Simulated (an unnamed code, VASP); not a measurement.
## Two plane-wave programs on Pt

```
CELL_PARAMETERS angstrom
2.76067 0.00000 0.05176
-1.38033 2.39081 -0.02588
0.08985 0.00000 4.79213
ATOMIC_POSITIONS crystal
Pt 0.66667 0.33333 0.75000
Pt 0.33333 0.66667 0.25000
```

Change from the starting cell: strain +0.0375 x Voigt [0, 0, 0, 0, 1, 0], atoms carried along.

Alike in both runs: task single point; functional r2SCAN; k mesh 18 × 18 × 10; occupations gaussian, width 0.15 eV; no spin polarisation.

|  | VASP | unnamed code |
| --- | --- | --- |
| version | VASP 6.6.1 | unnamed code |
| potentials or method | VASP PAW PBE potentials, release 64 (Pt) | scalar-relativistic, plane waves, PAW |
| plane-wave cutoff (eV) | 520 | 500 |
| valence electrons in the cell | 20 | 36 |

```tsv
	VASP	unnamed code	unnamed code less VASP
gap on the k mesh at the Fermi level (eV)	none	none	-
pressure (GPa)	-5.7	-6.3	-0.55
traceless stress, the component that is largest in VASP (GPa)	1.06	1.27	+0.211
```

VASP's potentials were made for PBE, not for r2SCAN. A gap of «none» marks a metal or a gap that the smearing closes. VASP's potentials hold 20 valence electrons a cell and the unnamed code's 36, so a difference there can come from the potentials and not from the codes.

Spin-orbit coupling is off throughout.

Time and hardware:

|  | VASP | unnamed code |
| --- | --- | --- |
| wall time | not given | 98 s |
| run on | 1 core | 1 thread |
| processor | AMD EPYC 7R13 (Zen 3) | Intel Xeon at 2.5 GHz (Skylake/Cascade Lake) |
| launch command | `mpirun -np 1 vasp_std > vasp.out` | `dft run input.yaml --threads 1 --pin off --max-ram 2560MiB --backend cpu --events-out ev --progress --plain --runs-dir out` |

Each run was timed once on a shared host, so it is rough. A run may also have computed things that aren't shown. The unnamed code was a development build.
